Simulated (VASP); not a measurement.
# C (C2/m) in VASP: further runs, part 2 of 2

VASP 6.6.1.

**5. Single point, PBE+D3(BJ) (atoms displaced along several vibrational modes)**

File INCAR:

```
SYSTEM = C
PREC = Accurate
ENCUT = 520
EDIFF = 1E-6
ISMEAR = 0
SIGMA = 0.05
LREAL = .False.
LASPH = .True.
NELM = 60
ALGO = Normal
ISIF = 2
LWAVE = .False.
LCHARG = .True.
GGA = PE
IVDW = 12
LELF = .True.
LVHAR = .True.
NBANDS = 11
```

File KPOINTS:

```
regular mesh
0
Gamma
  15 15 15
  0 0 0
```

File POSCAR:

```
C
1.0
    1.2324984681      0.7115833223      3.3613878357
   -1.2324984681      0.7115833223      3.3613878357
    0.0000000000     -1.4231666447      3.3613878357
C
2
Direct
    0.1572527731      0.1572527731      0.1994122772
    0.8427472269      0.8427472269      0.8005877228
```

Potentials or basis: VASP PAW PBE potentials, release 64 (C).

On the command line:

```sh
$ cat potpaw_PBE.64/C/POTCAR > POTCAR
$ mpirun -np 1 vasp_std > vasp.out
```

OUTCAR:

```text
SYSTEM = C
   PREC = Accurate
   ENCUT = 520
   EDIFF = 1E-6
   ISMEAR = 0
   LREAL = .False.
   LASPH = .True.
   NELM = 60
   ISIF = 2
   GGA = PE
   IVDW = 12
 IVDW          = 12

 ion  position               nearest neighbor table
   1  0.157  0.157  0.199-   2 1.31   2 1.49   2 1.49
   2  0.843  0.843  0.801-   1 1.31   1 1.49   1 1.49

  LATTYP: Found a trigonal (rhomboedric) cell.
 ALAT       =     3.6502508791
 COS(alpha) =     0.7719881893

  Lattice vectors:

 A1 = (   1.2324984681,   0.7115833223,   3.3613878357)
 A2 = (  -1.2324984681,   0.7115833223,   3.3613878357)
 A3 = (   0.0000000000,  -1.4231666447,   3.3613878357)

Analysis of symmetry for initial positions (statically):
=====================================================================
 Subroutine PRICEL returns:
 Original cell was already a primitive cell.

 Routine SETGRP: Setting up the symmetry group for a
 trigonal (rhombohedral) supercell.

 Subroutine GETGRP returns: Found  4 space group operations
 (whereof  4 operations were pure point group operations)
 out of a pool of 12 trial point group operations.

[... 173 lines left out ...]
      3       0.0767      2.00000
      4       3.5740      2.00000
      5       8.7365      0.00000
      6      10.7398      0.00000
      7      14.9654      0.00000
      8      16.3074      0.00000
      9      17.6927      0.00000
     10      27.3160      0.00000
     11      29.5615      0.00000
[... 309 lines left out ...]
 k-point    24 :       0.2667    0.0667    0.0000
  band No.  band energies     occupation
      1     -13.6105      2.00000
      2      -2.6581      2.00000
      3      -0.6796      2.00000
      4      -0.0502      2.00000
      5      10.7322      0.00000
      6      12.4739      0.00000
      7      12.6404      0.00000
      8      17.7662      0.00000
      9      20.4386      0.00000
     10      23.4940      0.00000
     11      27.4497      0.00000

 [... further k-points ...]

------------------------ aborting loop because EDIFF is reached ----------------------------------------

 Edisp (eV)   -0.31242

 E8    (eV) :    -0.0885

  FORCE on cell =-STRESS in cart. coord.  units (eV):
  Direction    XX          YY          ZZ          XY          YZ          ZX
  --------------------------------------------------------------------------------------
  -------------------------------------------------------------------------------------
  Total      -0.36724     2.87929    -0.12037     0.00000     0.68582     0.00000
  in kB     -33.26401   260.80410   -10.90281     0.00000    62.12102     0.00000
  external pressure =       72.21 kB  Pullay stress =        0.00 kB

 VOLUME and BASIS-vectors are now :
 -----------------------------------------------------------------------------
  energy-cutoff  :      520.00
  volume of cell :       17.69
      direct lattice vectors                 reciprocal lattice vectors
     1.232498468  0.711583322  3.361387836     0.405680017  0.234219467  0.099165389
    -1.232498468  0.711583322  3.361387836    -0.405680017  0.234219467  0.099165389
     0.000000000 -1.423166645  3.361387836     0.000000000 -0.468438935  0.099165389

 POSITION                                       TOTAL-FORCE (eV/Angst)
 -----------------------------------------------------------------------------------
      0.00000     -0.06000      1.72748         0.000000      7.294718     -1.405448
      0.00000      0.06000      8.35669         0.000000     -7.294718      1.405448
 -----------------------------------------------------------------------------------
    total drift:                               -0.000000     -0.000000      0.000000

  FREE ENERGIE OF THE ION-ELECTRON SYSTEM (eV)
  ---------------------------------------------------
  free  energy   TOTEN  =       -18.2440428402 eV

  energy  without entropy=      -18.2440408458  energy(sigma->0) =      -18.24404184
```

OSZICAR:

```text
N       E                     dE             d eps       ncg     rms          rms(c)
DAV:   1     0.638044193029E+01    0.63804E+01   -0.45506E+03 20438   0.663E+02
DAV:   2    -0.185908423490E+02   -0.24971E+02   -0.23739E+02 25978   0.131E+02
DAV:   3    -0.192028844001E+02   -0.61204E+00   -0.61081E+00 24739   0.172E+01
DAV:   4    -0.192052075328E+02   -0.23231E-02   -0.23230E-02 22973   0.131E+00
DAV:   5    -0.192052172530E+02   -0.97203E-05   -0.97206E-05 25266   0.779E-02    0.654E+00
DAV:   6    -0.182290739911E+02    0.97614E+00   -0.86606E-01 23010   0.556E+00    0.377E+00
DAV:   7    -0.179283802612E+02    0.30069E+00   -0.93743E-01 23587   0.580E+00    0.110E+00
DAV:   8    -0.179317868132E+02   -0.34066E-02   -0.22016E-02 22267   0.101E+00    0.115E-01
DAV:   9    -0.179315492402E+02    0.23757E-03   -0.89068E-04 24167   0.205E-01    0.507E-02
DAV:  10    -0.179316154788E+02   -0.66239E-04   -0.10446E-04 22342   0.750E-02    0.155E-02
DAV:  11    -0.179316229290E+02   -0.74502E-05   -0.87921E-06 23744   0.223E-02    0.516E-03
DAV:  12    -0.179316233935E+02   -0.46448E-06   -0.17006E-06 22637   0.933E-03
   1 F= -.18244043E+02 E0= -.18244042E+02  d E =-.199448E-05
```

stdout:

```text
POSCAR found type information on POSCAR C
 POSCAR found :  1 types and       2 ions
 scaLAPACK will be used
 LDA part: xc-table for (Slater+PW92), standard interpolation
 POSCAR, INCAR and KPOINTS ok, starting setup
 FFT: planning ... GRIDC
 FFT: planning ... GRID_SOFT
 FFT: planning ... GRID
 WAVECAR not read
 entering main loop
```

Wall time 1.7 min (1 thread of Intel Xeon 6975P-C (Granite Rapids), shared host); peak memory 0.28 GiB.

What came out:

| Property | Result |
| --- | --- |
| Free energy | -18.2440 eV |
| Pressure | 7.2 GPa |
| Largest force | 7.429 eV/Å |
| Dispersion energy per atom | -0.156 eV |

Forces on the atoms (eV/Å):
```
C    0.000  7.295 -1.405
C    0.000 -7.295  1.405
```

Stress tensor (GPa, compression positive):
```
-3.33  0.00  0.00
 0.00 26.08  6.21
 0.00  6.21 -1.09
```

Caveat: the cell differs from its parent crystal (atoms displaced along several vibrational modes); the stress differs along the axes, from -3 to 26 GPa; forces of over 1 eV/Å act on the atoms, so gaps and moduli don't describe the material at rest.

**6. Single point, PBE+D3(BJ) (atoms displaced along a vibrational mode)**

File INCAR:

```
PREC = Accurate ; ENCUT = 520
EDIFF = 1E-6 ; ISMEAR = 0
SIGMA = 0.05 ; LREAL = F
LASPH = T ; NELM = 60
ALGO = Normal ; ISIF = 2
LWAVE = F ; LCHARG = T
GGA = PE ; IVDW = 12
LELF = T ; LVHAR = T
NBANDS = 11
```

File KPOINTS:

```
Automatic mesh
0
Gamma
  15 15 15
```

File POSCAR:

```
C
1.0
    1.2324984681      0.7115833223      3.3613878357
   -1.2324984681      0.7115833223      3.3613878357
    0.0000000000     -1.4231666447      3.3613878357
C
2
Direct
    0.1806487531      0.1806487531      0.1384892490
    0.8193512469      0.8193512469      0.8615107510
```

Potentials or basis: VASP PAW PBE potentials, release 64 (C).

On the command line:

```sh
$ cat potpaw_PBE.64/C/POTCAR > POTCAR
$ mpirun -np 1 vasp_std > vasp.out
```

OUTCAR:

```text
PREC = Accurate
   ENCUT = 520
   EDIFF = 1E-6
   ISMEAR = 0
   LREAL = F
   LASPH = T
   NELM = 60
   ISIF = 2
   GGA = PE
   IVDW = 12
 IVDW          = 12

 ion  position               nearest neighbor table
   1  0.181  0.181  0.138-   2 1.37   2 1.37   2 1.54
   2  0.819  0.819  0.862-   1 1.37   1 1.37   1 1.54

  LATTYP: Found a trigonal (rhomboedric) cell.
 ALAT       =     3.6502508791
 COS(alpha) =     0.7719881893

  Lattice vectors:

 A1 = (   1.2324984681,   0.7115833223,   3.3613878357)
 A2 = (  -1.2324984681,   0.7115833223,   3.3613878357)
 A3 = (   0.0000000000,  -1.4231666447,   3.3613878357)

Analysis of symmetry for initial positions (statically):
=====================================================================
 Subroutine PRICEL returns:
 Original cell was already a primitive cell.

 Routine SETGRP: Setting up the symmetry group for a
 trigonal (rhombohedral) supercell.

 Subroutine GETGRP returns: Found  4 space group operations
 (whereof  4 operations were pure point group operations)
 out of a pool of 12 trial point group operations.

The static configuration has the point symmetry C_2h.

Analysis of symmetry for dynamics (positions and initial velocities):
=====================================================================
 Subroutine PRICEL returns:
 Original cell was already a primitive cell.

 Routine SETGRP: Setting up the symmetry group for a
 trigonal (rhombohedral) supercell.

 Subroutine GETGRP returns: Found  4 space group operations
 (whereof  4 operations were pure point group operations)
 out of a pool of 12 trial point group operations.

The dynamic configuration has the point symmetry C_2h.

 Subroutine INISYM returns: Found  4 space group operations
 (whereof  4 operations are pure point group operations),
 and found     1 'primitive' translations

----------------------------------------------------------------------------------------

                                     Primitive cell

  volume of cell :      17.6881

  direct lattice vectors                    reciprocal lattice vectors
     1.232498468  0.711583322  3.361387836     0.405680017  0.234219467  0.099165389
    -1.232498468  0.711583322  3.361387836    -0.405680017  0.234219467  0.099165389
     0.000000000 -1.423166645  3.361387836     0.000000000 -0.468438935  0.099165389

  length of vectors
     3.650250879  3.650250879  3.650250879     0.478820227  0.478820227  0.478820227

  position of ions in fractional coordinates (direct lattice)
     0.180648753  0.180648753  0.138489249
     0.819351247  0.819351247  0.861510751

  ion indices of the primitive-cell ions
   primitive index   ion index
                 1           1
                 2           2

----------------------------------------------------------------------------------------

 KPOINTS: Automatic mesh

Automatic generation of k-mesh.
 Grid dimensions read from file:
 generate k-points for:   15   15   15

 Generating k-lattice:

  Cartesian coordinates                     Fractional coordinates (reciprocal lattice)
     0.027045334  0.015614631  0.006611026     0.066666667  0.000000000  0.000000000
    -0.027045334  0.015614631  0.006611026     0.000000000  0.066666667  0.000000000
     0.000000000 -0.031229262  0.006611026     0.000000000  0.000000000  0.066666667
[... 39 lines left out ...]
   k-points           NKPTS =    904   k-points in BZ     NKDIM =    904   number of bands    NBANDS=     11
   number of dos      NEDOS =    301   number of ions     NIONS =      2
   total plane-waves  NPLWV =  21952
   dimension x,y,z NGX =    28 NGY =   28 NGZ =   28
   dimension x,y,z NGXF=    56 NGYF=   56 NGZF=   56
   ions per type =               2
   NGX,Y,Z   is equivalent  to a cutoff of  12.75, 12.75, 12.75 a.u.
   NGXF,Y,Z  is equivalent  to a cutoff of  25.50, 25.50, 25.50 a.u.
 SYSTEM =  unknown system
   PREC   = accura    normal or accurate (medium, high low for compatibility)
   ISTART =      0    job   : 0-new  1-cont  2-samecut
   ICHARG =      2    charge: 1-file 2-atom 10-const
   ISPIN  =      1    spin polarized calculation?
   LNONCOLLINEAR =      F non collinear calculations
   LSORBIT =      F    spin-orbit coupling
   LASPH  =      T    aspherical Exc in radial PAW
   ENCUT  =  520.0 eV  38.22 Ry    6.18 a.u.   6.79  6.79  6.79*2*pi/ulx,y,z
   NELM   =     60;   NELMIN=  2; NELMDL= -5     # of ELM steps
   EDIFF  = 0.1E-05   stopping-criterion for ELM
   LREAL  =      F    real-space projection
   EDIFFG = 0.1E-04   stopping-criterion for IOM
   NSW    =      0    number of steps for IOM
   IBRION =     -1    ionic relax: 0-MD 1-quasi-New 2-CG
   NFREE  =      0    steps in history (QN), initial steepest desc. (CG)
   ISIF   =      2    stress and relaxation
   ISYM   =      2    0-nonsym 1-usesym 2-fastsym
   POTIM  = 0.5000    time-step for ionic-motion
   TEBEG  =    0.0;   TEEND  =   0.0 temperature during run
   PSTRESS=    0.0 pullay stress
   NELECT =       8.0000    total number of electrons
   NUPDOWN=      -1.0000    fix difference up-down
   EMIN   =  10.00;   EMAX   =-10.00  energy-range for DOS
   EFERMI =   0.00;   METHOD = LEGACY
   ISMEAR =     0;   SIGMA  =   0.05  broadening in eV -4-tet -1-fermi 0-gaus
   EFERMI_NEDOS =   21; number of points for ismear=-14 and -15
   IALGO  =     38    algorithm
   IMIX   =      4    mixing-type and parameters
     AMIX     =   0.40;   BMIX     =  1.00
     AMIX_MAG =   1.60;   BMIX_MAG =  1.00
  volume/ion in A,a.u.               =       8.84        59.68
  Fermi-wavevector in a.u.,A,eV,Ry     =   1.256640  2.374705 21.485554  1.579144
  Thomas-Fermi vector in A             =   2.390338
   LORBIT       =      0    0 simple, 1 ext, 2 COOP (PROOUT), +10 PAW based schemes
   GGA     = PE    functional components
   LHFCALC =     F    Hartree Fock is set to
   AEXX    =    0.0000 exact exchange contribution
   IVDW    =    12    specifies the selected vdW correction
   LEPSILON=     F    determine dielectric tensor
   LRPA    =     F    only Hartree local field effects (RPA)
 non-spin polarized calculation
 Gauss-broadening in eV      SIGMA  =   0.05
  energy-cutoff  :      520.00
  volume of cell :       17.69
 maximum number of plane-waves:       490
   NGX = 13   NGY = 13   NGZ = 13

 number of electron       8.0000000 magnetization

 Free energy of the ion-electron system (eV)
  ---------------------------------------------------
  ext. energy  EPLUGINS =         0.00000000
  ---------------------------------------------------
  free energy    TOTEN  =       -18.07359770 eV

  energy without entropy =      -18.07359770  energy(sigma->0) =      -18.07359770

 E-fermi :   4.6601     XC(G=0): -10.3015

 val. band max:        4.4319548106   @ k =  -0.2000   0.4000   0.0667
 cond. band min:       4.9220520465   @ k =  -0.1333   0.4667   0.1333
 fundamental gap:      0.4900972359
 Fermi energy:         4.6601401601

 k-point     1 :       0.0000    0.0000    0.0000
  band No.  band energies     occupation
      1     -15.0140      2.00000
      2      -1.9497      2.00000
      3      -0.0925      2.00000
      4       3.5803      2.00000
      5       8.9425      0.00000
      6      10.6845      0.00000
      7      15.4281      0.00000
      8      16.1118      0.00000
      9      17.3633      0.00000
     10      27.2354      0.00000
     11      29.9149      0.00000
[... 309 lines left out ...]
 k-point    24 :       0.2667    0.0667    0.0000
  band No.  band energies     occupation
      1     -13.6270      2.00000
      2      -3.0163      2.00000
      3      -0.6747      2.00000
      4       0.2777      2.00000
      5      11.0806      0.00000
      6      12.1761      0.00000
      7      12.5464      0.00000
      8      17.6102      0.00000
      9      20.4070      0.00000
     10      23.6725      0.00000
     11      27.9923      0.00000

 [... further k-points ...]

------------------------ aborting loop because EDIFF is reached ----------------------------------------

 Edisp (eV)   -0.31246

 E8    (eV) :    -0.0885

  FORCE on cell =-STRESS in cart. coord.  units (eV):
  Direction    XX          YY          ZZ          XY          YZ          ZX
  --------------------------------------------------------------------------------------
  -------------------------------------------------------------------------------------
  Total       2.27925    -0.28379    -0.00006     0.00000     0.00397     0.00000
  in kB     206.45231   -25.70519    -0.00534     0.00000     0.35999     0.00000
  external pressure =       60.25 kB  Pullay stress =        0.00 kB

 VOLUME and BASIS-vectors are now :
 -----------------------------------------------------------------------------
  energy-cutoff  :      520.00
  volume of cell :       17.69
      direct lattice vectors                 reciprocal lattice vectors
     1.232498468  0.711583322  3.361387836     0.405680017  0.234219467  0.099165389
    -1.232498468  0.711583322  3.361387836    -0.405680017  0.234219467  0.099165389
     0.000000000 -1.423166645  3.361387836     0.000000000 -0.468438935  0.099165389

 POSITION                                       TOTAL-FORCE (eV/Angst)
 -----------------------------------------------------------------------------------
      0.00000      0.06000      1.67998         0.000000     -5.499793      0.008304
      0.00000     -0.06000      8.40419         0.000000      5.499793     -0.008304
 -----------------------------------------------------------------------------------
    total drift:                               -0.000000      0.000000      0.000000

  FREE ENERGIE OF THE ION-ELECTRON SYSTEM (eV)
  ---------------------------------------------------
  free  energy   TOTEN  =       -18.3860542325 eV

  energy  without entropy=      -18.3860542325  energy(sigma->0) =      -18.38605423
```

stdout:

```text
POSCAR found type information on POSCAR C
 POSCAR found :  1 types and       2 ions
 scaLAPACK will be used
 LDA part: xc-table for (Slater+PW92), standard interpolation
 POSCAR, INCAR and KPOINTS ok, starting setup
 FFT: planning ... GRIDC
 FFT: planning ... GRID_SOFT
 FFT: planning ... GRID
 WAVECAR not read
 entering main loop
```

Wall time 99 s (1 thread of Intel Xeon 6975P-C (Granite Rapids), shared host); peak memory 0.27 GiB.

What came out:

* Free energy: -18.3861 eV
* Pressure: 6.0 GPa
* Largest force: 5.500 eV/Å
* Dispersion energy per atom: -0.156 eV

Forces on the atoms (eV/Å):
```
C    0.000 -5.500  0.008
C    0.000  5.500 -0.008
```

Caveat: the cell differs from its parent crystal (atoms displaced along a vibrational mode); the stress differs along the axes, from -3 to 21 GPa; forces of over 1 eV/Å act on the atoms, so gaps and moduli don't describe the material at rest.

**7. The runs side by side**

```csv
cell,pressure (GPa),largest force (eV/Å)
"as given, atomic positions A",5.4,5.58
"as given, atomic positions B",3.5,5.86
"as given, atomic positions C",-0.3,4.15
"as given, atomic positions D",7.2,7.43
"as given, atomic positions E",6.0,5.50
```

Alike in all rows: task single point; level PBE+D3(BJ); potentials or basis VASP PAW PBE potentials, release 64 (C); no spin polarisation; k mesh 15 × 15 × 15; cutoff (eV) 520; smearing gaussian 0.05 eV.

Caveats: forces of over 1 eV/Å act on the atoms, so gaps and moduli don't describe the material at rest; the stress differs along the axes, from -2 to 20 GPa (at least some runs); the stress differs along the axes, from -6 to 17 GPa (at least some runs); the stress differs along the axes, from -6 to 8 GPa (at least some runs); the stress differs along the axes, from -3 to 26 GPa (at least some runs); the stress differs along the axes, from -3 to 21 GPa (at least some runs).

Absolute energies hang on the potentials; compare differences alone.
